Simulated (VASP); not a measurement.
A run of VASP 6.6.1 is set up as follows.

The input INCAR:

```
  ALGO = Normal
  EDIFF = 1E-6
  ENCUT = 520
  GGA = PS
  ISIF = 2
  ISMEAR = 0
  LASPH = T
  LCHARG = F
  LREAL = F
  LWAVE = F
  NBANDS = 39
  NELM = 100
  PREC = Accurate
  SIGMA = 0.1
```

KPOINTS

```
k-points
0
Gamma
  6 6 6
```

File POSCAR:

```
Zn2O
1.0
    4.5107883211      0.0000000000      0.0000000000
    0.0000000000      4.5107883211      0.0000000000
    0.0000000000      0.0000000000      4.5107883211
Zn O
4 2
Direct
    0.2500000000      0.2500000000      0.2500000000
    0.2500000000      0.7500000000      0.7500000000
    0.7500000000      0.7500000000      0.2500000000
    0.7500000000      0.2500000000      0.7500000000
    0.0000000000      0.0000000000      0.0000000000
    0.5000000000      0.5000000000      0.5000000000
```

Potentials or basis: VASP PAW PBE potentials, release 64 (Zn, O).

Command:

```console
$ cat potpaw_PBE.64/Zn/POTCAR potpaw_PBE.64/O/POTCAR > POTCAR
$ mpirun -np 1 vasp_std > vasp.out
```

(1) Predict the band gap on the k mesh.

(2) Estimate the pressure.

Answers

(1) zero (bands 30 and 31 overlap by 1.46 eV).

(2) 0.7 GPa.

Caveat: the PAW data sets were made with another functional, which shifts forces and pressure a little.

Run time: the PBEsol single point behind this (6 atoms in its input) needed 1.7 min of wall time on one MPI rank of Intel Xeon 8259CL. The host was shared with other jobs.
